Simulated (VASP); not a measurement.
# Bi2Se3 (P-62m) in VASP: a series of runs

Runs on Bi2Se3. Level: PBE. Tasks: relaxation of cell and atoms.

Program: VASP 6.6.1. These are calculated values, not measurements. Logs are shortened: lines on timing, memory, paths and dates and some standing lists are left out, and cuts for length are marked.

## Step 1: The cell of the first run

Symmetry: P-62m, No. 189, hexagonal system. The conventional cell has a = 7.452 Å, b = 7.452 Å, c = 3.246 Å, α = 90.00°, β = 90.00°, γ = 120.00°. Bi (site symmetry -6) has 3 Se at 2.86 Å and 2 Bi at 3.25 Å within 3.8 Å. Se (site symmetry m2m) has 2 Bi at 2.86 Å and 4 Se at 3.19 to 3.25 Å within 3.8 Å.

The cell was generated, and may not be a known phase.

## Step 2: Relaxation of cell and atoms, PBE

Contents of INCAR:

```
SYSTEM = Bi2Se3
ALGO = Normal
EDIFF = 1E-6
EDIFFG = -0.01
ENCUT = 600
GGA = PE
IBRION = 2
ISIF = 3
ISMEAR = 0
LASPH = .TRUE.
LCHARG = .FALSE.
LREAL = .FALSE.
LWAVE = .FALSE.
NELM = 100
NSW = 100
PREC = Accurate
SIGMA = 0.1
```

Contents of KPOINTS:

```
k-points
0
G
  6 6 12
  0 0 0
```

Contents of POSCAR:

```
Bi2Se3
1.0
    7.4523308296      0.0000000000      0.0000000000
   -3.7261654148      6.4539078159      0.0000000000
    0.0000000000      0.0000000000      3.2456809599
Bi Se
2 3
Direct
    0.3333333333      0.6666666667      0.5000000000
    0.6666666667      0.3333333333      0.5000000000
    0.2472339631      0.0000000000      0.5000000000
    0.0000000000      0.2472339631      0.5000000000
    0.7527660369      0.7527660369      0.5000000000
```

Potentials or basis: VASP PAW PBE potentials, release 64 (Bi_d, Se).

Started as:

```
> cat potpaw_PBE.64/Bi_d/POTCAR potpaw_PBE.64/Se/POTCAR > POTCAR
> mpirun -np 1 vasp_std > vasp.out
```

OUTCAR:

```text
SYSTEM = Bi2Se3
   EDIFF = 1E-6
   EDIFFG = -0.01
   ENCUT = 600
   GGA = PE
   IBRION = 2
   ISIF = 3
   ISMEAR = 0
   LASPH = .TRUE.
   LREAL = .FALSE.
   NELM = 100
   NSW = 100
   PREC = Accurate

 ion  position               nearest neighbor table
   1  0.333  0.667  0.500-   3 2.86   4 2.86   5 2.86
   2  0.667  0.333  0.500-   4 2.86   3 2.86   5 2.86
   3  0.247  0.000  0.500-   1 2.86   2 2.86
   4  0.000  0.247  0.500-   2 2.86   1 2.86
   5  0.753  0.753  0.500-   1 2.86   2 2.86

  LATTYP: Found a hexagonal cell.
 ALAT       =     7.4523308296
 C/A-ratio  =     0.4355256139

  Lattice vectors:

 A1 = (   7.4523308296,   0.0000000000,   0.0000000000)
 A2 = (  -3.7261654148,   6.4539078159,   0.0000000000)
 A3 = (   0.0000000000,   0.0000000000,   3.2456809599)

Analysis of symmetry for initial positions (statically):
=====================================================================
 Subroutine PRICEL returns:
 Original cell was already a primitive cell.

 Routine SETGRP: Setting up the symmetry group for a
 hexagonal supercell.

 Subroutine GETGRP returns: Found 12 space group operations
 (whereof 12 operations were pure point group operations)
 out of a pool of 24 trial point group operations.

The static configuration has the point symmetry D_3h.

Analysis of symmetry for dynamics (positions and initial velocities):
=====================================================================
 Subroutine PRICEL returns:
 Original cell was already a primitive cell.

 Routine SETGRP: Setting up the symmetry group for a
 hexagonal supercell.

 Subroutine GETGRP returns: Found 12 space group operations
 (whereof 12 operations were pure point group operations)
 out of a pool of 24 trial point group operations.

The dynamic configuration has the point symmetry D_3h.

 Subroutine INISYM returns: Found 12 space group operations
 (whereof 12 operations are pure point group operations),
 and found     1 'primitive' translations

----------------------------------------------------------------------------------------

                                     Primitive cell

  volume of cell :     156.1064

  direct lattice vectors                    reciprocal lattice vectors
     7.452330830  0.000000000  0.000000000     0.134186206  0.077472442  0.000000000
    -3.726165415  6.453907816  0.000000000     0.000000000  0.154944884  0.000000000
     0.000000000  0.000000000  3.245680960     0.000000000  0.000000000  0.308101755

  length of vectors
     7.452330830  7.452330830  3.245680960     0.154944884  0.154944884  0.308101755

  position of ions in fractional coordinates (direct lattice)
     0.333333333  0.666666667  0.500000000
     0.666666667  0.333333333  0.500000000
     0.247233963  0.000000000  0.500000000
     0.000000000  0.247233963  0.500000000
     0.752766037  0.752766037  0.500000000

  ion indices of the primitive-cell ions
   primitive index   ion index
                 1           1
                 2           2
                 3           3
                 4           4
                 5           5

----------------------------------------------------------------------------------------

 KPOINTS: k-points

Automatic generation of k-mesh.
 Grid dimensions read from file:
 generate k-points for:    6    6   12

 Generating k-lattice:

  Cartesian coordinates                     Fractional coordinates (reciprocal lattice)
     0.022364368  0.012912074  0.000000000     0.166666667  0.000000000  0.000000000
     0.000000000  0.025824147  0.000000000     0.000000000  0.166666667  0.000000000
     0.000000000  0.000000000  0.025675146     0.000000000  0.000000000  0.083333333

  Length of vectors
     0.025824147  0.025824147  0.025675146

  Shift w.r.t. Gamma in fractional coordinates (k-lattice)
     0.000000000  0.000000000  0.000000000

 Subroutine IBZKPT returns following result:
 ===========================================

 Found     49 irreducible k-points:

 Following reciprocal coordinates:
            Coordinates               Weight
  0.000000  0.000000  0.000000      1.000000
  0.166667  0.000000  0.000000      6.000000
  0.333333 -0.000000  0.000000      6.000000
  0.500000 -0.000000  0.000000      3.000000
  0.166667  0.166667  0.000000      6.000000
  0.333333  0.166667  0.000000     12.000000
[... 16 lines left out ...]
  0.166667  0.000000  0.250000     12.000000
  0.333333 -0.000000  0.250000     12.000000
 [... further k-points ...]
   k-points           NKPTS =     49   k-points in BZ     NKDIM =     49   number of bands    NBANDS=     28
   number of dos      NEDOS =    301   number of ions     NIONS =      5
   total plane-waves  NPLWV = 100800
   dimension x,y,z NGX =    60 NGY =   60 NGZ =   28
   dimension x,y,z NGXF=   120 NGYF=  120 NGZF=   56
   ions per type =               2   3
   NGX,Y,Z   is equivalent  to a cutoff of  13.38, 13.38, 14.34 a.u.
   NGXF,Y,Z  is equivalent  to a cutoff of  26.77, 26.77, 28.68 a.u.
 SYSTEM =  Bi2Se3
   PREC   = accura    normal or accurate (medium, high low for compatibility)
   ISTART =      0    job   : 0-new  1-cont  2-samecut
   ICHARG =      2    charge: 1-file 2-atom 10-const
   ISPIN  =      1    spin polarized calculation?
   LNONCOLLINEAR =      F non collinear calculations
   LSORBIT =      F    spin-orbit coupling
   LASPH  =      T    aspherical Exc in radial PAW
   ENCUT  =  600.0 eV  44.10 Ry    6.64 a.u.  14.88 14.88  6.48*2*pi/ulx,y,z
   NELM   =    100;   NELMIN=  2; NELMDL= -5     # of ELM steps
   EDIFF  = 0.1E-05   stopping-criterion for ELM
   LREAL  =      F    real-space projection
   EDIFFG = -.1E-01   stopping-criterion for IOM
   NSW    =    100    number of steps for IOM
   IBRION =      2    ionic relax: 0-MD 1-quasi-New 2-CG
   NFREE  =      1    steps in history (QN), initial steepest desc. (CG)
   ISIF   =      3    stress and relaxation
   ISYM   =      2    0-nonsym 1-usesym 2-fastsym
   POTIM  = 0.5000    time-step for ionic-motion
   TEBEG  =    0.0;   TEEND  =   0.0 temperature during run
   PSTRESS=    0.0 pullay stress
   NELECT =      48.0000    total number of electrons
   NUPDOWN=      -1.0000    fix difference up-down
   EMIN   =  10.00;   EMAX   =-10.00  energy-range for DOS
   EFERMI =   0.00;   METHOD = LEGACY
   ISMEAR =     0;   SIGMA  =   0.10  broadening in eV -4-tet -1-fermi 0-gaus
   EFERMI_NEDOS =   21; number of points for ismear=-14 and -15
   IALGO  =     38    algorithm
   IMIX   =      4    mixing-type and parameters
     AMIX     =   0.40;   BMIX     =  1.00
     AMIX_MAG =   1.60;   BMIX_MAG =  1.00
  volume/ion in A,a.u.               =      31.22       210.69
  Fermi-wavevector in a.u.,A,eV,Ry     =   1.104965  2.088080 16.611987  1.220947
  Thomas-Fermi vector in A             =   2.241445
   LORBIT       =      0    0 simple, 1 ext, 2 COOP (PROOUT), +10 PAW based schemes
   GGA     = PE    functional components
   LHFCALC =     F    Hartree Fock is set to
   AEXX    =    0.0000 exact exchange contribution
   IVDW    =     0    specifies the selected vdW correction
   LEPSILON=     F    determine dielectric tensor
   LRPA    =     F    only Hartree local field effects (RPA)
 conjugate gradient relaxation of ions
 non-spin polarized calculation
 Gauss-broadening in eV      SIGMA  =   0.10
  energy-cutoff  :      600.00
  volume of cell :      156.11
 maximum number of plane-waves:      5244
 NGX is ok and might be reduce to    60

--------------------------------------- Ionic step        1  -------------------------------------------

 number of electron      48.0000004 magnetization

 Free energy of the ion-electron system (eV)
  ---------------------------------------------------
  ext. energy  EPLUGINS =         0.00000000
  ---------------------------------------------------
  free energy    TOTEN  =       -17.98012835 eV

  energy without entropy =      -17.96446722  energy(sigma->0) =      -17.97229779

------------------------ aborting loop because EDIFF is reached ----------------------------------------

  FORCE on cell =-STRESS in cart. coord.  units (eV):
  Direction    XX          YY          ZZ          XY          YZ          ZX
  --------------------------------------------------------------------------------------
  -------------------------------------------------------------------------------------
  Total        1.4910501      1.4910501     -1.6265654      0.0000000     -0.0000000      0.0000000
  in kB       15.3031946     15.3031946    -16.6940384      0.0000000     -0.0000000      0.0000000
  external PRESSURE =       4.6374503 kB  Pullay stress =       0.0000000 kB
[... 98 lines left out ...]
  FREE ENERGIE OF THE ION-ELECTRON SYSTEM (eV)
  ---------------------------------------------------
  free  energy   TOTEN  =       -18.0430621555 eV

  energy  without entropy=      -18.0311433182  energy(sigma->0) =      -18.03710274

[... ionic steps 4 to 27 ...]

--------------------------------------- Ionic step       28  -------------------------------------------

 number of electron      48.0000015 magnetization

------------------------ aborting loop because EDIFF is reached ----------------------------------------

  FORCE on cell =-STRESS in cart. coord.  units (eV):
  Direction    XX          YY          ZZ          XY          YZ          ZX
  --------------------------------------------------------------------------------------
  -------------------------------------------------------------------------------------
  Total       -0.0985557     -0.0985557      0.1000025      0.0000000     -0.0000000      0.0000000
  in kB       -0.9329375     -0.9329375      0.9466337      0.0000000     -0.0000000      0.0000000
  external PRESSURE =      -0.3064138 kB  Pullay stress =       0.0000000 kB
[... 63 lines left out ...]
  energy  without entropy=      -18.1218774591  energy(sigma->0) =      -18.12548148

--------------------------------------- Ionic step       30  -------------------------------------------

 number of electron      48.0000015 magnetization

 Free energy of the ion-electron system (eV)
  ---------------------------------------------------
  ext. energy  EPLUGINS =         0.00000000
  ---------------------------------------------------
  free energy    TOTEN  =       -18.12909298 eV

  energy without entropy =      -18.12192012  energy(sigma->0) =      -18.12550655

 E-fermi :   3.4150     XC(G=0):  -8.5843

 val. band max:        3.3722101438   @ k =   0.3333   0.1667   0.5000
 cond. band min:       3.4263357093   @ k =   0.3333  -0.0000   0.5000
 fundamental gap:      0.0541255655
 Fermi energy:         3.4149864925

 k-point     1 :       0.0000    0.0000    0.0000
  band No.  band energies     occupation
      1     -19.8801      2.00000
      2     -19.8745      2.00000
      3     -19.7377      2.00000
      4     -19.7377      2.00000
      5     -19.7324      2.00000
      6     -19.7324      2.00000
[... 733 lines left out ...]
     27       4.6919      0.00000
     28       5.5033      0.00000

 [... further k-points ...]

------------------------ aborting loop because EDIFF is reached ----------------------------------------

  FORCE on cell =-STRESS in cart. coord.  units (eV):
  Direction    XX          YY          ZZ          XY          YZ          ZX
  --------------------------------------------------------------------------------------
  -------------------------------------------------------------------------------------
  Total        0.0387085      0.0387085      0.0471652      0.0000000      0.0000000      0.0000000
  in kB        0.3665423      0.3665423      0.4466211      0.0000000      0.0000000      0.0000000
  external PRESSURE =       0.3932352 kB  Pullay stress =       0.0000000 kB
[... 20 lines left out ...]
  FREE ENERGIE OF THE ION-ELECTRON SYSTEM (eV)
  ---------------------------------------------------
  free  energy   TOTEN  =       -18.1290929810 eV

  energy  without entropy=      -18.1219201229  energy(sigma->0) =      -18.12550655

 reached required accuracy - stopping structural energy minimisation
```

Wall time 29 min (1 thread of Intel Xeon 6975P-C (Granite Rapids), shared host); peak memory 0.49 GiB.

Results:

| Property | Result |
| --- | --- |
| Free energy | -18.1291 eV |
| Relaxed volume | 33.84 Å³/atom |
| Relaxed cell | a = 7.850 Å, b = 7.850 Å, c = 3.170 Å, α = 90.00°, β = 90.00°, γ = 120.00° |
| Space group after relaxing (to 0.1 Å) | P-62m (No. 189) |
| Energy gained by relaxing | 29.8 meV/atom |
| Ionic steps | 30 |
| Pressure after relaxing | 0.0 GPa |
| Band gap on the k mesh | zero (bands 24 and 25 overlap by 2.56 eV) |

Step by step:
```tsv
step	energy change (eV)	largest force (eV/Å)	pressure (GPa)	volume (Å³)
1	0.0000	0.0933	0.46	156.11
2	-0.0555	0.2836	-0.36	158.11
3	-0.0629	0.3593	-0.82	159.22
4	-0.0636	0.3418	-0.72	158.95
5	-0.0780	0.2330	0.19	156.40
6	-0.0786	0.2509	0.04	156.80
7	-0.0915	0.1397	0.57	156.29
8	-0.0925	0.0957	0.77	156.10
9	-0.1027	0.1003	0.52	157.80
10	-0.1172	0.1061	-0.21	162.95
11	-0.1293	0.1271	-0.31	164.18
12	-0.1352	0.1549	-0.40	165.65
13	-0.1419	0.0567	0.17	164.86
14	-0.1422	0.0335	0.29	164.68
15	-0.1448	0.0085	0.25	165.69
16	-0.1453	0.0093	0.20	166.36
17	-0.1470	0.0355	-0.14	168.22
18	-0.1470	0.0362	-0.14	168.25
19	-0.1478	0.0372	-0.07	168.17
20	-0.1479	0.0372	-0.03	168.15
21	-0.1482	0.0112	0.09	167.94
22	-0.1482	0.0093	0.09	167.92
23	-0.1484	0.0085	0.05	168.30
24	-0.1484	0.0086	0.02	168.49
25	-0.1486	0.0204	-0.05	168.88
26	-0.1486	0.0248	-0.08	169.02
27	-0.1487	0.0237	-0.06	169.08
28	-0.1488	0.0212	-0.03	169.25
29	-0.1490	0.0053	0.03	169.21
30	-0.1490	0.0012	0.04	169.20
```

Final structure:
```
Bi Se
1.0
     7.85013    0.00000    0.00000
    -3.92506    6.79841    0.00000
     0.00000    0.00000    3.17036
Bi Se
2 3
Direct
  0.33333 0.66667 0.50000
  0.66667 0.33333 0.50000
  0.27684 0.00000 0.50000
  0.00000 0.27684 0.50000
  0.72316 0.72316 0.50000
```

Levels at points of the mesh, in eV from the Fermi level:
```csv
k point,band 20,band 21,band 22,band 23,band 24,band 25,band 26,band 27,band 28
"(0.00, 0.00, 0.00)",-2.24,-0.76,1.02,1.02,1.16,1.61,1.61,2.37,2.37
"(0.50, 0.00, 0.00)",-1.89,-0.90,0.36,1.38,1.40,1.41,1.55,1.60,2.61
"(0.00, 0.00, 0.50)",-3.27,-3.27,-2.03,-1.36,-1.36,-1.00,0.27,2.81,2.81
"(0.50, 0.00, 0.50)",-2.68,-2.49,-2.42,-2.15,-2.10,-0.63,0.17,2.31,3.27
```

Caveat: spin-orbit coupling is left out, which moves the levels of the heavy elements.

## Step 3: Relaxation of cell and atoms, PBE

This run uses another cell than the first one, of 34.10 Å³/atom.

Contents of INCAR:

```
SYSTEM = Bi2Se3
ALGO = Normal ; EDIFF = 1E-6
EDIFFG = -0.01 ; ENCUT = 600
GGA = PE ; IBRION = 2
ISIF = 3 ; ISMEAR = 0
LASPH = .TRUE. ; LCHARG = .FALSE.
LREAL = .FALSE. ; LWAVE = .FALSE.
NELM = 60 ; NSW = 100
PREC = Accurate ; SIGMA = 0.1
```

KPOINTS is that of step 2.

Contents of POSCAR:

```
Bi2Se3
1.0
    7.8786600955      0.0000000000      0.0000000000
   -3.9393300477      6.8231197905      0.0000000000
    0.0000000000      0.0000000000      3.1717783051
Bi Se
2 3
Direct
    0.3333333333      0.6666666667      0.5000000000
    0.6666666667      0.3333333333      0.5000000000
    0.2790882295      0.0000000000      0.5000000000
    0.0000000000      0.2790882295      0.5000000000
    0.7209117705      0.7209117705      0.5000000000
```

Potentials or basis: VASP PAW PBE potentials, release 64 (Bi_d, Se).

Started as:

```
> cat potpaw_PBE.64/Bi_d/POTCAR potpaw_PBE.64/Se/POTCAR > POTCAR
> mpirun -np 1 vasp_std > vasp.out
```

Run time: 2 min. Hardware: 1 thread of Intel Xeon 6975P-C (Granite Rapids), shared host; peak memory 0.48 GiB.

It converged, with:

```yaml
Free_energy: -18.1311 eV
Pressure_after_relaxing: 0.0 GPa
Largest_force_after_relaxing: 0.004 eV/Å
Band_gap_on_the_k_mesh: zero (bands 24 and 25 overlap by 2.52 eV)
```

Forces in eV/Å, atoms in the order of the input:
```
Bi   0.000  0.000  0.000
Bi   0.000  0.000  0.000
Se  -0.004  0.000  0.000
Se   0.002 -0.003  0.000
Se   0.002  0.003  0.000
```

Final structure:
```yaml
crystal:
  lattice:
    - [7.87866, 0.00000, 0.00000]
    - [-3.93933, 6.82312, 0.00000]
    - [0.00000, 0.00000, 3.17178]
  atoms:
    - { symbol: Bi, position: [0.33333, 0.66667, 0.50000] }
    - { symbol: Bi, position: [0.66667, 0.33333, 0.50000] }
    - { symbol: Se, position: [0.27909, 0.00000, 0.50000] }
    - { symbol: Se, position: [0.00000, 0.27909, 0.50000] }
    - { symbol: Se, position: [0.72091, 0.72091, 0.50000] }
```

Levels at points of the mesh, in eV from the Fermi level:
| k point | band 22 | band 23 | band 24 | band 25 | band 26 | band 27 |
| --- | --- | --- | --- | --- | --- | --- |
| (0.00, 0.00, 0.00) | 1.02 | 1.02 | 1.18 | 1.62 | 1.62 | 2.40 |
| (0.50, 0.00, 0.00) | 0.39 | 1.39 | 1.42 | 1.43 | 1.56 | 1.62 |
| (0.00, 0.00, 0.50) | -2.00 | -1.36 | -1.36 | -0.94 | 0.27 | 2.81 |
| (0.50, 0.00, 0.50) | -2.40 | -2.13 | -2.09 | -0.59 | 0.15 | 2.33 |

Caveat: the relaxation stopped at its first step, so nothing moved; spin-orbit coupling is left out, which moves the levels of the heavy elements.

The gap in the log of VASP goes by the Fermi energy; the results here count the filled bands.